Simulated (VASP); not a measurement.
Here is a VASP 6.6.1 calculation.

File INCAR:

```
ALGO = Normal
DIPOL = 0.5 0.5 0.500
EDIFF = 1E-7
EDIFFG = -0.04
ENCUT = 450
GGA = PE
GGA_COMPAT = F
IBRION = 2
IDIPOL = 3
ISIF = 2
ISMEAR = 0
IVDW = 12
LASPH = T
LCHARG = F
LDIPOL = T
LREAL = F
LWAVE = F
NELM = 120
NELMDL = -8
NELMIN = 4
NSW = 60
PREC = Accurate
SIGMA = 0.05
```

The input KPOINTS:

```
k-points
0
Gamma
  9 9 1
```

POSCAR

```
CdI2
1.0
    4.2331202061      0.0000000000      0.0000000000
   -2.1165601031      3.6659896358      0.0000000000
    0.0000000000      0.0000000000     21.4810626737
Cd I
1 2
Direct
    0.0000000000      0.0000000000      0.5000001520
    0.3333333333      0.6666666667      0.5810263144
    0.6666666667      0.3333333333      0.4189736856
```

Potentials or basis: VASP PAW PBE potentials, release 64 (Cd, I).

The run is started by

```bash
$ cat potpaw_PBE.64/Cd/POTCAR potpaw_PBE.64/I/POTCAR > POTCAR
$ mpirun -np 1 vasp_std > vasp.out
```

Q: What does it give for the band gap on the k mesh?

A: 2.48 eV (least direct gap 2.71 eV).

Q: Estimate the dispersion energy per atom.

A: -0.250 eV.

Final structure:
```xyz
3
Lattice="4.2331 0.0000 0.0000 -2.1166 3.6660 0.0000 0.0000 0.0000 21.4811" Properties=species:S:1:pos:R:3 pbc="T T T"
Cd    0.0000    0.0000   10.7405
I     0.0000    2.4440   12.4811
I     2.1166    1.2220    9.0000
```

Caveat: the relaxation stopped at its first step, so nothing moved; spin-orbit coupling is left out, which moves the levels of the heavy elements.

Timing: the PBE+D3(BJ) relaxation behind this (3 atoms in its input) took 2 min of wall time on one MPI rank of AMD EPYC 7R43 (Zen 3). The host was shared with other jobs.
